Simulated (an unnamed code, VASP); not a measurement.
**FeCo: VASP beside the unnamed code**

```
CELL_PARAMETERS angstrom
2.74685 0.00000 0.00000
0.00000 2.74685 0.00000
0.00000 0.00000 2.74685
ATOMIC_POSITIONS crystal
Fe 0.50000 0.50000 0.50000
Co 0.00000 0.00000 0.00000
```

Alike in both runs: task single point; functional LDA; k mesh 16 × 16 × 16; occupations gaussian, width 0.05 eV; collinear spin.

|  | VASP | unnamed code |
| --- | --- | --- |
| version | VASP 6.6.1 | unnamed code |
| potentials or method | VASP PAW LDA potentials, release 64 (Fe_sv, Co_sv) | scalar-relativistic, plane waves, PAW |
| plane-wave cutoff (eV) | 690 | 420 |
| valence electrons in the cell | 33 | 33 |

|  | VASP | unnamed code | unnamed code less VASP |
| --- | --- | --- | --- |
| gap on the k mesh at the Fermi level (eV) | none | none | - |
| pressure (GPa) | 3.3 | 5.2 | +1.88 |
| net moment per atom (μB) | 2.13 | 2.16 | +0.026 |
| size of the moment on the site where the two differ most (μB) | 2.48 | 2.57 | +0.088 |

LDA's correlation is that of Perdew and Zunger in VASP and of Perdew and Wang (1992) in the unnamed code. Site moments also hang on the region over which each program counts them. A gap of «none» marks a metal or a gap that the smearing closes.

Time and hardware:

- unnamed code: 25 s of wall time on 1 thread of an Intel Xeon at 2.7 GHz, started by `dft run input.yaml --threads 1 --pin off --max-ram 2560MiB --backend cpu --events-out ev --progress --plain --runs-dir out`.

Each run was timed once on a shared host, so it is rough. A time includes anything else that the run computed. The unnamed code was a development build.
